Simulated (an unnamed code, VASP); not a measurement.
## Hf3SiMo: VASP beside the unnamed code

```xyz
5
Lattice="4.4365 0.0000 0.0000 0.0000 4.4365 0.0000 0.0000 0.0000 4.4365" Properties=species:S:1:pos:R:3 pbc="T T T"
Hf    2.2182    0.0000    2.2182
Hf    2.2182    2.2182    0.0000
Hf    0.0000    2.2182    2.2182
Si    0.0000    0.0000    0.0000
Mo    2.2182    2.2182    2.2182
```

Change from the starting cell: species swapped into the Lu3SnC type (Pm-3m, No. 221).

Alike in both runs: task relaxation of cell and atoms; functional PBE; k mesh 4 × 4 × 4; occupations gaussian, width 0.1 eV; no spin polarisation.

|  | VASP | unnamed code |
| --- | --- | --- |
| version | VASP 6.6.1 | unnamed code |
| potentials or method | VASP PAW PBE potentials, release 64 (Hf_pv, Si, Mo_sv), cutoff 600 eV | scalar-relativistic, plane waves, PAW |
| valence electrons in the cell | 48 | 96 |

The unnamed code gave:

* gap on the k mesh at the Fermi level, each at its own relaxed structure (eV): none
* relaxed volume (Å³/atom): 24.16
* relaxed cell length with the largest relative difference (Å): 4.943

Question: Which values does VASP return?

Answer: gap on the k mesh at the Fermi level, each at its own relaxed structure (eV): none; relaxed volume (Å³/atom): 24.01; relaxed cell length with the largest relative difference (Å): 4.933.

A gap of «none» marks a metal or a gap that the smearing closes. VASP's potentials hold 48 valence electrons a cell and the unnamed code's 96, so a difference there can come from the potentials and not from the codes.

Neither program's run includes spin-orbit coupling. Noted on VASP's run: the volume moved by over 15 %.

How long it took:

- unnamed code: 29 s of wall time on 1 thread of an Arm Neoverse V2, started by `dft run input.yaml --threads 1 --pin off --max-ram 2560MiB --backend cpu --events-out ev --progress --plain --runs-dir out`.

Each time is that of a single run on a shared host, so it is rough. The unnamed code's time covers its whole relaxation, of 8 steps. The unnamed code was a development build.
